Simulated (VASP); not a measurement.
The system is SiC.

```
Si C
1.0
     3.07600    0.00000    0.00000
    -1.53800    2.66389    0.00000
     0.00000    0.00000    5.04800
Si C
2 2
Direct
  0.33333 0.66667 0.00000
  0.66667 0.33333 0.50000
  0.33333 0.66667 0.38500
  0.66667 0.33333 0.88500
```

| Item | Value |
| --- | --- |
| Program | VASP 6.6.1 |
| Task | relaxation of cell and atoms |
| Functional | LDA |
| Potentials or basis | VASP PAW LDA potentials, release 64 (Si, C) |
| Cutoff | 600 eV |
| k mesh | 9 × 9 × 4 |
| Occupations | gaussian, width 0.1 eV |
| Spin | no spin polarisation |

At the start: pressure -3.7 GPa; volume 10.34 Å³/atom.

Question: Where does the relaxation end?

Answer: Over 5 steps the energy falls by 11.1 meV/atom and the volume is 10.15 Å³/atom (-1.9 %); space group P6_3mc (No. 186, to 0.1 Å) before and after.

The path:
| step | energy change (eV) | largest force (eV/Å) | pressure (GPa) | volume (Å³) |
| --- | --- | --- | --- | --- |
| 1 | 0.0000 | 0.7330 | -3.74 | 41.36 |
| 2 | -0.0072 | 0.6674 | 4.26 | 39.93 |
| 3 | -0.0418 | 0.0782 | 0.20 | 40.58 |
| 4 | -0.0418 | 0.0625 | 0.29 | 40.57 |
| 5 | -0.0444 | 0.0131 | 0.17 | 40.59 |

Final structure:
```cif
data_structure
_symmetry_space_group_name_H-M 'P 1'
_symmetry_Int_Tables_number 1
_cell_length_a 3.0555
_cell_length_b 3.0555
_cell_length_c 5.0205
_cell_angle_alpha 90.000
_cell_angle_beta 90.000
_cell_angle_gamma 120.000
_cell_volume 40.59
loop_
_atom_site_label
_atom_site_type_symbol
_atom_site_fract_x
_atom_site_fract_y
_atom_site_fract_z
_atom_site_occupancy
Si1 Si 0.33333 0.66667 0.00473 1
Si2 Si 0.66667 0.33333 0.50473 1
C1 C 0.33333 0.66667 0.38027 1
C2 C 0.66667 0.33333 0.88027 1
```

Time and hardware: the LDA cell relaxation behind this (4 atoms in its input) took 1.7 min on one MPI rank of Intel Xeon 8481C. Launch command: `mpirun -np 1 vasp_std > vasp.out`. The host was shared with other jobs.
